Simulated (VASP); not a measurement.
# SnS (Pnma) in VASP: further runs, part 2 of 2

VASP 6.6.1.

## (3) Single point, PBE+D4

The input, INCAR:

```
SYSTEM = SnS
  ALGO = Normal
  EDIFF = 1E-6
  ENCUT = 500
  GGA = PE
  GGA_COMPAT = .FALSE.
  ISIF = 2
  ISMEAR = -1
  IVDW = 13
  LASPH = .TRUE.
  LCHARG = .FALSE.
  LREAL = .FALSE.
  LWAVE = .FALSE.
  NBANDS = 50
  NELM = 120
  PREC = Accurate
  SIGMA = 0.02
```

The input, KPOINTS:

```
k-points
0
G
  2 6 6
  0 0 0
```

The input, POSCAR:

```
SnS
1.0
   11.1961152930      0.0000000000      0.0000000000
    0.0000000000      4.0047790445      0.0000000000
    0.0000000000      0.0000000000      4.2588718970
Sn S
4 4
Direct
    0.1189685119      0.2500000000      0.1097298321
    0.3810314881      0.7500000000      0.6097298321
    0.6189685119      0.2500000000      0.3902701679
    0.8810314881      0.7500000000      0.8902701679
    0.8521851172      0.2500000000      0.4778377149
    0.6478148828      0.7500000000      0.9778377149
    0.3521851172      0.2500000000      0.0221622851
    0.1478148828      0.7500000000      0.5221622851
```

Potentials or basis: VASP PAW PBE potentials, release 64 (Sn_d, S).

Command:

```console
> cat potpaw_PBE.64/Sn_d/POTCAR potpaw_PBE.64/S/POTCAR > POTCAR
> mpirun -np 1 vasp_std > vasp.out
```

OUTCAR:

```text
SYSTEM = SnS
   EDIFF = 1E-6
   ENCUT = 500
   GGA = PE
   ISIF = 2
   ISMEAR = -1
   IVDW = 13
   LASPH = .TRUE.
   LREAL = .FALSE.
   NELM = 120
   PREC = Accurate

 ion  position               nearest neighbor table
   1  0.119  0.250  0.110-   7 2.64   8 2.68   8 2.68   8 3.22   8 3.22   4 3.46   4 3.46
   2  0.381  0.750  0.610-   8 2.64   7 2.68   7 2.68   7 3.22   7 3.22   3 3.46   3 3.46
   3  0.619  0.250  0.390-   5 2.64   6 2.68   6 2.68   6 3.22   6 3.22   2 3.46   2 3.46
   4  0.881  0.750  0.890-   6 2.64   5 2.68   5 2.68   5 3.22   5 3.22   1 3.46   1 3.46
   5  0.852  0.250  0.478-   3 2.64   4 2.68   4 2.68   4 3.22   4 3.22
   6  0.648  0.750  0.978-   4 2.64   3 2.68   3 2.68   3 3.22   3 3.22
   7  0.352  0.250  0.022-   1 2.64   2 2.68   2 2.68   2 3.22   2 3.22
   8  0.148  0.750  0.522-   2 2.64   1 2.68   1 2.68   1 3.22   1 3.22

  LATTYP: Found a simple orthorhombic cell.
 ALAT       =     4.0047790445
 B/A-ratio  =     1.0634474086
 C/A-ratio  =     2.7956886431

  Lattice vectors:

 A1 = (   0.0000000000,   4.0047790445,   0.0000000000)
 A2 = (   0.0000000000,   0.0000000000,   4.2588718970)
 A3 = (  11.1961152930,   0.0000000000,   0.0000000000)

Analysis of symmetry for initial positions (statically):
=====================================================================
[... 200 lines left out ...]
      6     -14.9074      2.00000
[... 1261 lines left out ...]
     49      12.1643      0.00000
     50      12.1643      0.00000

 [... further k-points ...]

------------------------ aborting loop because EDIFF is reached ----------------------------------------

  DFT-D4 for vdW energy calculation

  Edisp (eV):   -3.02575

  FORCE on cell =-STRESS in cart. coord.  units (eV):
  Direction    XX          YY          ZZ          XY          YZ          ZX
  --------------------------------------------------------------------------------------
  -------------------------------------------------------------------------------------
  Total      -0.08053    -0.07976    -0.02545     0.00000    -0.00000     0.00000
  in kB      -0.67564    -0.66918    -0.21351     0.00000    -0.00000     0.00000
  external pressure =       -0.52 kB  Pullay stress =        0.00 kB

 VOLUME and BASIS-vectors are now :
 -----------------------------------------------------------------------------
  energy-cutoff  :      500.00
  volume of cell :      190.96
      direct lattice vectors                 reciprocal lattice vectors
    11.196115293  0.000000000  0.000000000     0.089316694  0.000000000  0.000000000
     0.000000000  4.004779045  0.000000000     0.000000000  0.249701666  0.000000000
     0.000000000  0.000000000  4.258871897     0.000000000  0.000000000  0.234803963

 POSITION                                       TOTAL-FORCE (eV/Angst)
 -----------------------------------------------------------------------------------
      1.33199      1.00119      0.46733        -0.001053      0.000000     -0.003206
      4.26607      3.00358      2.59676         0.001053      0.000000     -0.003206
      6.93004      1.00119      1.66211        -0.001053      0.000000      0.003206
      9.86413      3.00358      3.79155         0.001053      0.000000      0.003206
      9.54116      1.00119      2.03505        -0.000941      0.000000     -0.002183
      7.25301      3.00358      4.16449         0.000941      0.000000     -0.002183
      3.94311      1.00119      0.09439        -0.000941     -0.000000      0.002183
      1.65495      3.00358      2.22382         0.000941      0.000000      0.002183
 -----------------------------------------------------------------------------------
    total drift:                               -0.000000      0.000000     -0.000000

  FREE ENERGIE OF THE ION-ELECTRON SYSTEM (eV)
  ---------------------------------------------------
  free  energy   TOTEN  =       -38.3760198281 eV

  energy  without entropy=      -38.3760198280  energy(sigma->0) =      -38.37601983
```

Wall time 5.4 min (1 thread of Oxide Virtual Turin-like, shared host); peak memory 0.35 GiB.

Results:

- Free energy: -38.3760 eV
- Pressure: -0.1 GPa
- Largest force: 0.003 eV/Å
- Band gap on the k mesh: 0.79 eV (least direct gap 0.87 eV)
- Dispersion energy per atom: -0.378 eV

Forces in eV/Å, atoms in the order of the input:
```
Sn  -0.001  0.000 -0.003
Sn   0.001  0.000 -0.003
Sn  -0.001  0.000  0.003
Sn   0.001  0.000  0.003
S   -0.001  0.000 -0.002
S    0.001  0.000 -0.002
S   -0.001  0.000  0.002
S    0.001  0.000  0.002
```

Levels at points of the mesh, in eV from the valence-band top:
| k point | band 36 | band 37 | band 38 | band 39 | band 40 | band 41 | band 42 | band 43 | band 44 | band 45 |
| --- | --- | --- | --- | --- | --- | --- | --- | --- | --- | --- |
| (0.00, 0.00, 0.00) | -2.12 | -1.93 | -1.27 | -0.75 | -0.59 | 0.83 | 3.08 | 3.11 | 3.17 | 3.48 |
| (0.50, 0.00, 0.00) | -2.30 | -2.16 | -2.16 | -0.64 | -0.64 | 2.68 | 2.68 | 2.84 | 2.84 | 4.10 |
| (0.00, 0.50, 0.00) | -2.00 | -0.99 | -0.99 | -0.76 | -0.76 | 1.26 | 1.26 | 1.75 | 1.75 | 2.13 |
| (0.50, 0.50, 0.00) | -2.35 | -0.96 | -0.96 | -0.96 | -0.96 | 1.67 | 1.67 | 1.67 | 1.67 | 2.55 |
| (0.00, 0.00, 0.50) | -1.78 | -0.91 | -0.91 | -0.06 | -0.06 | 1.50 | 1.50 | 1.93 | 1.93 | 2.01 |
| (0.50, 0.00, 0.50) | -2.12 | -0.70 | -0.70 | 0.00 | 0.00 | 1.42 | 1.42 | 1.89 | 1.89 | 2.05 |
| (0.00, 0.50, 0.50) | -3.40 | -2.44 | -2.44 | -1.54 | -1.54 | 2.80 | 2.80 | 3.02 | 3.02 | 4.62 |
| (0.50, 0.50, 0.50) | -3.94 | -1.70 | -1.70 | -1.70 | -1.70 | 2.63 | 2.63 | 2.63 | 2.63 | 4.67 |

Caveat: semilocal functionals underestimate gaps, and a narrow one can read as zero; spin-orbit coupling is left out, which moves the levels of the heavy elements.

## (4) Single point, PBE

This run uses another cell than the first one, of 24.63 Å³/atom.

The input, INCAR:

```
PREC     = Accurate       # precision mode
ENCUT    = 500            # plane-wave cutoff, eV
EDIFF    = 1E-6           # SCF threshold, eV
ISMEAR   = -1             # smearing method
SIGMA    = 0.02           # smearing width, eV
LREAL    = False          # projectors in reciprocal space
LASPH    = True           # aspherical terms in the spheres
NELM     = 120            # most SCF steps
ALGO     = Normal         # electronic algorithm
ISIF     = 2              # what is computed and relaxed
LWAVE    = False          # write WAVECAR
LCHARG   = True           # write CHGCAR
GGA      = PE             # functional
LELF     = True           # ELF
LVHAR    = True         
NBANDS   = 50             # bands
GGA_COMPAT= False
```

The input, KPOINTS:

```
Automatic mesh
0
Gamma
  2 6 6
```

The input, POSCAR:

```
SnS
1.0
   11.2184912335      0.0000000000      0.0000000000
    0.0000000000      3.9617510570      0.0000000000
    0.0000000000      0.0000000000      4.4334756478
Sn S
4 4
Direct
    0.1191823488      0.2500000000      0.1258109443
    0.3808176512      0.7500000000      0.6258109443
    0.6191823488      0.2500000000      0.3741890557
    0.8808176512      0.7500000000      0.8741890557
    0.8494992837      0.2500000000      0.4871020382
    0.6505007163      0.7500000000      0.9871020382
    0.3494992837      0.2500000000      0.0128979618
    0.1505007163      0.7500000000      0.5128979618
```

Potentials or basis: VASP PAW PBE potentials, release 64 (Sn_d, S).

Command:

```console
> cat potpaw_PBE.64/Sn_d/POTCAR potpaw_PBE.64/S/POTCAR > POTCAR
> mpirun -np 1 vasp_std > vasp.out
```

OUTCAR:

```text
PREC = Accurate
   ENCUT = 500
   EDIFF = 1E-6
   ISMEAR = -1
   LREAL = False
   LASPH = True
   NELM = 120
   ISIF = 2
   GGA = PE

 ion  position               nearest neighbor table
   1  0.119  0.250  0.126-   7 2.63   8 2.64   8 2.64   4 3.51   4 3.51
   2  0.381  0.750  0.626-   8 2.63   7 2.64   7 2.64   3 3.51   3 3.51
   3  0.619  0.250  0.374-   5 2.63   6 2.64   6 2.64   2 3.51   2 3.51
   4  0.881  0.750  0.874-   6 2.63   5 2.64   5 2.64   1 3.51   1 3.51
   5  0.849  0.250  0.487-   3 2.63   4 2.64   4 2.64
   6  0.651  0.750  0.987-   4 2.63   3 2.64   3 2.64
   7  0.349  0.250  0.013-   1 2.63   2 2.64   2 2.64
   8  0.151  0.750  0.513-   2 2.63   1 2.64   1 2.64

  LATTYP: Found a simple orthorhombic cell.
 ALAT       =     3.9617510570
 B/A-ratio  =     1.1190697204
 C/A-ratio  =     2.8317001932

  Lattice vectors:

 A1 = (   0.0000000000,   3.9617510570,   0.0000000000)
 A2 = (   0.0000000000,   0.0000000000,   4.4334756478)
 A3 = (  11.2184912335,   0.0000000000,   0.0000000000)

Analysis of symmetry for initial positions (statically):
=====================================================================
 Subroutine PRICEL returns:
 Original cell was already a primitive cell.
[... 187 lines left out ...]
 cond. band min:       6.8221512813   @ k =   0.0000   0.3333   0.0000
 fundamental gap:      0.8803664006
 Fermi energy:         6.3867917524

 k-point     1 :       0.0000    0.0000    0.0000
  band No.  band energies     occupation
      1     -15.2750      2.00000
      2     -15.2590      2.00000
      3     -15.2528      2.00000
      4     -15.2450      2.00000
      5     -15.2410      2.00000
      6     -15.2358      2.00000
[... 1261 lines left out ...]
     49      11.6793      0.00000
     50      11.6793      0.00000

 [... further k-points ...]
[... 5 lines left out ...]
  --------------------------------------------------------------------------------------
  -------------------------------------------------------------------------------------
  Total        2.6384507      2.8493896      2.2978306      0.0000000      0.0000000      0.0000000
  in kB       21.4532748     23.1684221     18.6836890      0.0000000      0.0000000      0.0000000
  external PRESSURE =      21.1017953 kB  Pullay stress =       0.0000000 kB

 VOLUME and BASIS-vectors are now :
 -----------------------------------------------------------------------------
  energy-cutoff  :      500.00
  volume of cell :      197.05
      direct lattice vectors                 reciprocal lattice vectors
    11.218491233  0.000000000  0.000000000     0.089138546  0.000000000  0.000000000
     0.000000000  3.961751057  0.000000000     0.000000000  0.252413639  0.000000000
     0.000000000  0.000000000  4.433475648     0.000000000  0.000000000  0.225556669

 POSITION                                       TOTAL-FORCE (eV/Angst)
 -----------------------------------------------------------------------------------
      1.33705      0.99044      0.55778        -0.129874     -0.000000     -0.131541
      4.27220      2.97131      2.77452         0.129874     -0.000000     -0.131541
      6.94629      0.99044      1.65896        -0.129874     -0.000000      0.131541
      9.88145      2.97131      3.87570         0.129874      0.000000      0.131541
      9.53010      0.99044      2.15956         0.104118     -0.000000     -0.151621
      7.29764      2.97131      4.37629        -0.104118      0.000000     -0.151621
      3.92085      0.99044      0.05718         0.104118      0.000000      0.151621
      1.68839      2.97131      2.27392        -0.104118     -0.000000      0.151621
 -----------------------------------------------------------------------------------
    total drift:                                0.000000     -0.000000     -0.000000

  FREE ENERGIE OF THE ION-ELECTRON SYSTEM (eV)
  ---------------------------------------------------
  free  energy   TOTEN  =       -35.3876863254 eV

  energy  without entropy=      -35.3876863253  energy(sigma->0) =      -35.38768633
```

OSZICAR:

```text
N       E                     dE             d eps       ncg     rms          rms(c)
DAV:   1     0.888699432050E+03    0.88870E+03   -0.36334E+04  3422   0.208E+03
DAV:   2     0.124110746443E+03   -0.76459E+03   -0.73842E+03  3208   0.597E+02
DAV:   3    -0.250126495209E+02   -0.14912E+03   -0.14155E+03  3798   0.207E+02
DAV:   4    -0.362433969259E+02   -0.11231E+02   -0.11016E+02  3808   0.571E+01
DAV:   5    -0.366956281551E+02   -0.45223E+00   -0.45047E+00  3882   0.119E+01    0.119E+01
DAV:   6    -0.353820121460E+02    0.13136E+01   -0.25951E+00  4448   0.796E+00    0.789E+00
DAV:   7    -0.353982142670E+02   -0.16202E-01   -0.10489E+00  4206   0.351E+00    0.283E+00
DAV:   8    -0.353875290167E+02    0.10685E-01   -0.11673E-01  4364   0.209E+00    0.502E-01
DAV:   9    -0.353873914012E+02    0.13762E-03   -0.16624E-02  4062   0.789E-01    0.163E-01
DAV:  10    -0.353875746447E+02   -0.18324E-03   -0.14404E-03  4226   0.190E-01    0.101E-01
DAV:  11    -0.353876960750E+02   -0.12143E-03   -0.39317E-04  4574   0.985E-02    0.348E-02
DAV:  12    -0.353876825792E+02    0.13496E-04   -0.85597E-05  4370   0.446E-02    0.120E-02
DAV:  13    -0.353876862584E+02   -0.36792E-05   -0.11886E-05  3056   0.182E-02    0.480E-03
DAV:  14    -0.353876863254E+02   -0.67010E-07   -0.10909E-06  2264   0.713E-03
   1 F= -.35387686E+02 E0= -.35387686E+02  d E =-.173789E-10
```

Wall time 5.9 min (1 thread of Oxide Virtual Turin-like, shared host); peak memory 0.36 GiB.

Results:

| Quantity | Value |
| --- | --- |
| Free energy | -35.3877 eV |
| Pressure | 2.1 GPa |
| Largest force | 0.185 eV/Å |
| Band gap on the k mesh | 0.88 eV (least direct gap 1.10 eV) |

Forces on the atoms (eV/Å):
```
Sn  -0.130  0.000 -0.132
Sn   0.130  0.000 -0.132
Sn  -0.130  0.000  0.132
Sn   0.130  0.000  0.132
S    0.104  0.000 -0.152
S   -0.104  0.000 -0.152
S    0.104  0.000  0.152
S   -0.104  0.000  0.152
```

Stress tensor (GPa, compression positive):
```
2.15 0.00 0.00
0.00 2.32 0.00
0.00 0.00 1.87
```

Caveat: spin-orbit coupling is left out, which moves the levels of the heavy elements.

## (5) The runs side by side

```tsv
task	level	cell	cutoff (eV)	gap on the mesh (eV)	pressure (GPa)
relaxation of cell and atoms	r2SCAN+rVV10	relaxed from a = 11.192, b = 4.003, c = 4.255 Å, 8 atoms, atomic positions A	550	1.05	0.0
single point	PBE+D4	a = 11.196, b = 4.005, c = 4.259 Å, 8 atoms, atomic positions B	500	0.79	-0.1
single point	PBE	a = 11.218, b = 3.962, c = 4.433 Å, 8 atoms, atomic positions C	500	0.88	2.1
```

Alike in all rows: potentials or basis VASP PAW PBE potentials, release 64 (Sn_d, S); no spin polarisation; k mesh 2 × 6 × 6; smearing fermi-dirac 0.02 eV.

Caveats: spin-orbit coupling is left out, which moves the levels of the heavy elements; the PAW data sets were made with another functional, which shifts forces and pressure a little (at least some runs); semilocal functionals underestimate gaps, and a narrow one can read as zero (at least some runs).

Absolute energies hang on the potentials; compare differences alone.

## (6) Against experiment

Step 3. Measured gap of SnS: 1.09 eV (indirect; 300 K; “Linear dichroism of the optical properties of SnS and SnSe van der Waals crystals”, 2024, arxiv:2409.17412). This calculation gives 0.79 eV (-0.30 eV). 2 values of this kind are on record (1.09 to 1.16 eV); this one was drawn at random. Spin-orbit coupling on Sn is left out. The value is that of PBE+D4 on a finite k mesh, which can miss the band edges, without temperature or zero-point motion. Semilocal functionals fall short of measured gaps as a rule.
